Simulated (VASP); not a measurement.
Set up this calculation in VASP 6.6.1, as the native input.

```
Task                   : single point
Functional             : PBE
Potentials or basis    : VASP PAW PBE potentials, release 64 (Ra_sv, Te)
Cutoff                 : 500 eV
k mesh                 : 4 × 4 × 4
Occupations            : gaussian, width 0.05 eV
Spin                   : no spin polarisation
Dipole correction      : no
Further INCAR settings : ALGO = Normal; EDIFF = 1e-06; NBANDS = 15
```

The structure of RaTe lies in POSCAR:

```
RaTe
1.0
    0.0000000000      3.7471774455      3.7471774455
    3.7471774455      0.0000000000      3.7471774455
    3.7471774455      3.7471774455      0.0000000000
Ra Te
1 1
Direct
    0.5000000000      0.5000000000      0.5000000000
    0.0000000000      0.0000000000      0.0000000000
```

These files were run (other wordings do the same):

INCAR

```
SYSTEM = RaTe
PREC = Accurate ; ENCUT = 500
EDIFF = 1E-6 ; ISMEAR = 0
SIGMA = 0.05 ; LREAL = .False.
LASPH = .True. ; NELM = 120
ALGO = Normal ; ISIF = 2
LWAVE = .False. ; LCHARG = .False.
GGA = PE ; NBANDS = 15
GGA_COMPAT = .False.
```

KPOINTS

```
regular mesh
0
Gamma
  4 4 4
  0 0 0
```

Potentials or basis: VASP PAW PBE potentials, release 64 (Ra_sv, Te).

The run is started by

```sh
$ cat potpaw_PBE.64/Ra_sv/POTCAR potpaw_PBE.64/Te/POTCAR > POTCAR
$ mpirun -np 1 vasp_std > vasp.out
```

Results of the run:

```
Pressure               : -2.0 GPa
Band gap on the k mesh : 2.01 eV
```

Caveat: spin-orbit coupling is left out, which moves the levels of the heavy elements.

It took 22 s on 1 thread of Intel(R) Xeon(R) Platinum 8259CL CPU @ 2.50GHz (Skylake/Cascade Lake), with other jobs on the host, peak memory 0.24 GiB.
